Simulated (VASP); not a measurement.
# MgS (Imm2) in VASP: single point with PBEsol

Aim: the single point of MgS with PBEsol.

All numbers are computed with VASP 6.6.1; they aren't measurements. Logs are shortened: lines on timing, memory, paths and dates and some standing lists are left out, and cuts for length are marked.

## (1) The cell of the first run

It takes space group Imm2 (No. 44, orthorhombic). The conventional cell has a = 3.893 Å, b = 4.119 Å, c = 5.825 Å, α = 90.00°, β = 90.00°, γ = 90.00°. Mg (site symmetry mm2) has 4 S at 2.46 to 2.49 Å within 3.3 Å. S (site symmetry mm2) has 4 Mg at 2.46 to 2.49 Å within 3.3 Å.

## (2) Single point, PBEsol

File INCAR:

```
PREC     = Accurate       # precision mode
ENCUT    = 600            # plane-wave cutoff, eV
EDIFF    = 1E-6           # SCF threshold, eV
ISMEAR   = 0              # smearing method
SIGMA    = 0.02           # smearing width, eV
LREAL    = False          # projectors in reciprocal space
LASPH    = True           # aspherical terms in the spheres
NELM     = 120            # most SCF steps
ALGO     = Normal         # electronic algorithm
ISIF     = 2              # what is computed and relaxed
LWAVE    = False          # write WAVECAR
LCHARG   = False          # write CHGCAR
GGA      = PS             # functional
NBANDS   = 16             # bands
GGA_COMPAT= False
```

File KPOINTS:

```
regular mesh
0
Gamma
  6 4 6
```

File POSCAR:

```
MgS
1.0
    4.1189890000      0.0000000000      0.0000000000
    0.0000000000      5.8251301101      0.0000000000
    0.0000000000      0.0000000000      3.8927262636
Mg S
2 2
Direct
    0.0000000000      0.0047753545      0.0000000000
    0.5000000000      0.5047753545      0.5000000000
    0.5000000000      0.2452246455      0.0000000000
    0.0000000000      0.7452246455      0.5000000000
```

Potentials or basis: VASP PAW PBE potentials, release 64 (Mg, S).

Started as:

```sh
$ cat potpaw_PBE.64/Mg/POTCAR potpaw_PBE.64/S/POTCAR > POTCAR
$ mpirun -np 1 vasp_std > vasp.out
```

OUTCAR:

```text
PREC = Accurate
   ENCUT = 600
   EDIFF = 1E-6
   ISMEAR = 0
   LREAL = False
   LASPH = True
   NELM = 120
   ISIF = 2
   GGA = PS

 ion  position               nearest neighbor table
   1  0.000  0.005  0.000-   4 2.46   4 2.46   3 2.49   3 2.49
   2  0.500  0.505  0.500-   3 2.46   3 2.46   4 2.49   4 2.49
   3  0.500  0.245  0.000-   2 2.46   2 2.46   1 2.49   1 2.49
   4  0.000  0.745  0.500-   1 2.46   1 2.46   2 2.49   2 2.49

  LATTYP: Found a simple orthorhombic cell.
 ALAT       =     3.8927262636
 B/A-ratio  =     1.0581244920
 C/A-ratio  =     1.4964140080

  Lattice vectors:

 A1 = (   0.0000000000,   0.0000000000,   3.8927262636)
 A2 = (   4.1189890000,   0.0000000000,   0.0000000000)
 A3 = (   0.0000000000,   5.8251301101,   0.0000000000)

Analysis of symmetry for initial positions (statically):
=====================================================================
 Subroutine PRICEL returns following result:

  LATTYP: Found a body centered orthorhombic cell.
 ALAT       =     3.8927262636
 B/A-ratio  =     1.0581244920
 C/A-ratio  =     1.4964140080

  Lattice vectors:

 A1 = (  -2.0594945000,  -2.9125650550,  -1.9463631318)
 A2 = (   2.0594945000,  -2.9125650551,   1.9463631318)
 A3 = (  -2.0594945000,   2.9125650551,   1.9463631318)

   2 primitive cells build up your supercell.

 Routine SETGRP: Setting up the symmetry group for a
 simple orthorhombic supercell.

 Subroutine GETGRP returns: Found  4 space group operations
 (whereof  4 operations were pure point group operations)
 out of a pool of  8 trial point group operations.

The static configuration has the point symmetry C_2v.

Analysis of symmetry for dynamics (positions and initial velocities):
=====================================================================
 Subroutine PRICEL returns following result:

  LATTYP: Found a body centered orthorhombic cell.
 ALAT       =     3.8927262636
 B/A-ratio  =     1.0581244920
 C/A-ratio  =     1.4964140080

  Lattice vectors:

 A1 = (  -2.0594945000,  -2.9125650550,  -1.9463631318)
 A2 = (   2.0594945000,  -2.9125650551,   1.9463631318)
 A3 = (  -2.0594945000,   2.9125650551,   1.9463631318)

   2 primitive cells build up your supercell.

 Routine SETGRP: Setting up the symmetry group for a
 simple orthorhombic supercell.

 Subroutine GETGRP returns: Found  4 space group operations
 (whereof  4 operations were pure point group operations)
 out of a pool of  8 trial point group operations.

The dynamic configuration has the point symmetry C_2v.

 Subroutine INISYM returns: Found  4 space group operations
 (whereof  4 operations are pure point group operations),
 and found     2 'primitive' translations

----------------------------------------------------------------------------------------

                                     Primitive cell

  volume of cell :      46.7003

  direct lattice vectors                    reciprocal lattice vectors
    -2.059494500 -2.912565055 -1.946363132    -0.242778021 -0.171669985  0.000000000
     2.059494500 -2.912565055  1.946363132    -0.000000000 -0.171669985  0.256889371
    -2.059494500  2.912565055  1.946363132    -0.242778021  0.000000000  0.256889371

  length of vectors
     4.063604587  4.063604587  4.063604587     0.297341137  0.308970440  0.353459073

  position of ions in fractional coordinates (direct lattice)
     0.995224646  0.995224646  0.000000000
     0.254775354  0.754775354  0.500000000

  ion indices of the primitive-cell ions
   primitive index   ion index
                 1           1
                 2           3

----------------------------------------------------------------------------------------

 KPOINTS: regular mesh

Automatic generation of k-mesh.
 Grid dimensions read from file:
 generate k-points for:    6    4    6

 Generating k-lattice:

  Cartesian coordinates                     Fractional coordinates (reciprocal lattice)
     0.040463004  0.000000000  0.000000000     0.166666667  0.000000000  0.000000000
     0.000000000  0.042917496  0.000000000     0.000000000  0.250000000  0.000000000
     0.000000000  0.000000000  0.042814895     0.000000000  0.000000000  0.166666667

  Length of vectors
     0.040463004  0.042917496  0.042814895

  Shift w.r.t. Gamma in fractional coordinates (k-lattice)
     0.000000000  0.000000000  0.000000000

 Subroutine IBZKPT returns following result:
 ===========================================

 Found     48 irreducible k-points:

 Following reciprocal coordinates:
            Coordinates               Weight
  0.000000  0.000000  0.000000      1.000000
  0.166667  0.000000  0.000000      2.000000
  0.333333  0.000000  0.000000      2.000000
  0.500000  0.000000  0.000000      1.000000
  0.000000  0.250000  0.000000      2.000000
  0.166667  0.250000  0.000000      4.000000
[... 16 lines left out ...]
  0.333333  0.500000  0.166667      4.000000
  0.500000  0.500000  0.166667      2.000000
 [... further k-points ...]
   k-points           NKPTS =     48   k-points in BZ     NKDIM =     48   number of bands    NBANDS=     16
   number of dos      NEDOS =    301   number of ions     NIONS =      4
   total plane-waves  NPLWV =  55296
   dimension x,y,z NGX =    36 NGY =   48 NGZ =   32
   dimension x,y,z NGXF=    72 NGYF=   96 NGZF=   64
   ions per type =               2   2
   NGX,Y,Z   is equivalent  to a cutoff of  14.53, 13.70, 13.67 a.u.
   NGXF,Y,Z  is equivalent  to a cutoff of  29.06, 27.40, 27.33 a.u.
 SYSTEM =  unknown system
   PREC   = accura    normal or accurate (medium, high low for compatibility)
   ISTART =      0    job   : 0-new  1-cont  2-samecut
   ICHARG =      2    charge: 1-file 2-atom 10-const
   ISPIN  =      1    spin polarized calculation?
   LNONCOLLINEAR =      F non collinear calculations
   LSORBIT =      F    spin-orbit coupling
   LASPH  =      T    aspherical Exc in radial PAW
   ENCUT  =  600.0 eV  44.10 Ry    6.64 a.u.   8.23 11.63  7.77*2*pi/ulx,y,z
   NELM   =    120;   NELMIN=  2; NELMDL= -5     # of ELM steps
   EDIFF  = 0.1E-05   stopping-criterion for ELM
   LREAL  =      F    real-space projection
   EDIFFG = 0.1E-04   stopping-criterion for IOM
   NSW    =      0    number of steps for IOM
   IBRION =     -1    ionic relax: 0-MD 1-quasi-New 2-CG
   NFREE  =      0    steps in history (QN), initial steepest desc. (CG)
   ISIF   =      2    stress and relaxation
   ISYM   =      2    0-nonsym 1-usesym 2-fastsym
   POTIM  = 0.5000    time-step for ionic-motion
   TEBEG  =    0.0;   TEEND  =   0.0 temperature during run
   PSTRESS=    0.0 pullay stress
   NELECT =      16.0000    total number of electrons
   NUPDOWN=      -1.0000    fix difference up-down
   EMIN   =  10.00;   EMAX   =-10.00  energy-range for DOS
   EFERMI =   0.00;   METHOD = LEGACY
   ISMEAR =     0;   SIGMA  =   0.02  broadening in eV -4-tet -1-fermi 0-gaus
   EFERMI_NEDOS =   21; number of points for ismear=-14 and -15
   IALGO  =     38    algorithm
   IMIX   =      4    mixing-type and parameters
     AMIX     =   0.40;   BMIX     =  1.00
     AMIX_MAG =   1.60;   BMIX_MAG =  1.00
  volume/ion in A,a.u.               =      23.35       157.57
  Fermi-wavevector in a.u.,A,eV,Ry     =   0.909211  1.718160 11.247461  0.826665
  Thomas-Fermi vector in A             =   2.033229
   LORBIT       =      0    0 simple, 1 ext, 2 COOP (PROOUT), +10 PAW based schemes
   GGA     = PS    functional components
   LHFCALC =     F    Hartree Fock is set to
   AEXX    =    0.0000 exact exchange contribution
   IVDW    =     0    specifies the selected vdW correction
   LEPSILON=     F    determine dielectric tensor
   LRPA    =     F    only Hartree local field effects (RPA)
 non-spin polarized calculation
 Gauss-broadening in eV      SIGMA  =   0.02
  energy-cutoff  :      600.00
  volume of cell :       93.40
 maximum number of plane-waves:      3142
 NGX is ok and might be reduce to    36

 number of electron      16.0000000 magnetization

 Free energy of the ion-electron system (eV)
  ---------------------------------------------------
  ext. energy  EPLUGINS =         0.00000000
  ---------------------------------------------------
  free energy    TOTEN  =       -17.78456450 eV

  energy without entropy =      -17.78456450  energy(sigma->0) =      -17.78456450

 E-fermi :   1.1372     XC(G=0):  -8.4686

 val. band max:        1.0351811025   @ k =   0.0000   0.0000   0.0000
 cond. band min:       3.9504332476   @ k =   0.0000   0.0000   0.0000
 fundamental gap:      2.9152521451
 Fermi energy:         1.1371975451

 k-point     1 :       0.0000    0.0000    0.0000
  band No.  band energies     occupation
      1     -10.3425      2.00000
      2      -9.5132      2.00000
      3      -2.0274      2.00000
      4      -0.3230      2.00000
      5       0.1549      2.00000
      6       0.7050      2.00000
[... 8 lines left out ...]
     15      11.3041      0.00000
     16      11.3624      0.00000

 k-point     2 :       0.1667    0.0000    0.0000
  band No.  band energies     occupation
      1     -10.2502      2.00000
      2      -9.5179      2.00000
      3      -1.8776      2.00000
      4      -0.7659      2.00000
      5       0.0027      2.00000
      6       0.2422      2.00000
[... 8 lines left out ...]
     15      10.6126      0.00000
     16      11.0242      0.00000

 k-point     3 :       0.3333    0.0000    0.0000
  band No.  band energies     occupation
      1     -10.0143      2.00000
      2      -9.5737      2.00000
      3      -1.6248      2.00000
      4      -1.1917      2.00000
      5      -1.0261      2.00000
      6       0.0588      2.00000
[... 8 lines left out ...]
     15       9.5574      0.00000
     16      10.3955      0.00000
[... 362 lines left out ...]
 k-point    23 :       0.3333    0.5000    0.1667
  band No.  band energies     occupation
      1      -9.7242      2.00000
      2      -9.7242      2.00000
      3      -1.8613      2.00000
      4      -1.8613      2.00000
      5      -0.0915      2.00000
      6      -0.0915      2.00000
[... 8 lines left out ...]
     15       9.0792      0.00000
     16       9.0792      0.00000

 k-point    24 :       0.5000    0.5000    0.1667
  band No.  band energies     occupation
      1      -9.6669      2.00000
      2      -9.6669      2.00000
      3      -2.1302      2.00000
      4      -2.1302      2.00000
      5       0.1285      2.00000
      6       0.1285      2.00000
[... 8 lines left out ...]
     15       9.5351      0.00000
     16       9.5351      0.00000

 [... further k-points ...]

------------------------ aborting loop because EDIFF is reached ----------------------------------------

  FORCE on cell =-STRESS in cart. coord.  units (eV):
  Direction    XX          YY          ZZ          XY          YZ          ZX
  --------------------------------------------------------------------------------------
  -------------------------------------------------------------------------------------
  Total       -2.0074529     -1.4690488     -0.0319364      0.0000000      0.0000000      0.0000000
  in kB      -34.4354552    -25.1997757     -0.5478312      0.0000000      0.0000000      0.0000000
  external PRESSURE =     -20.0610207 kB  Pullay stress =       0.0000000 kB

 VOLUME and BASIS-vectors are now :
 -----------------------------------------------------------------------------
  energy-cutoff  :      600.00
  volume of cell :       93.40
      direct lattice vectors                 reciprocal lattice vectors
     4.118989000  0.000000000  0.000000000     0.242778021  0.000000000  0.000000000
     0.000000000  5.825130110  0.000000000     0.000000000  0.171669985  0.000000000
     0.000000000  0.000000000  3.892726264     0.000000000  0.000000000  0.256889371

 POSITION                                       TOTAL-FORCE (eV/Angst)
 -----------------------------------------------------------------------------------
      0.00000      0.02782      0.00000         0.000000      0.000083     -0.000000
      2.05949      2.94038      1.94636         0.000000      0.000083     -0.000000
      2.05949      1.42847      0.00000         0.000000     -0.000083      0.000000
      0.00000      4.34103      1.94636        -0.000000     -0.000083      0.000000
 -----------------------------------------------------------------------------------
    total drift:                                0.000000     -0.000501      0.000000

  FREE ENERGIE OF THE ION-ELECTRON SYSTEM (eV)
  ---------------------------------------------------
  free  energy   TOTEN  =       -17.7845645010 eV

  energy  without entropy=      -17.7845645010  energy(sigma->0) =      -17.78456450
```

It used 58 s of CPU time on 1 thread of Intel(R) Xeon(R) Processor (Emerald Rapids), with other jobs on the host.

What came out:

```
Free energy            : -17.7846 eV
Pressure               : -2.0 GPa
Band gap on the k mesh : 2.92 eV
```

Caveat: the PAW data sets were made with another functional, which shifts forces and pressure a little.
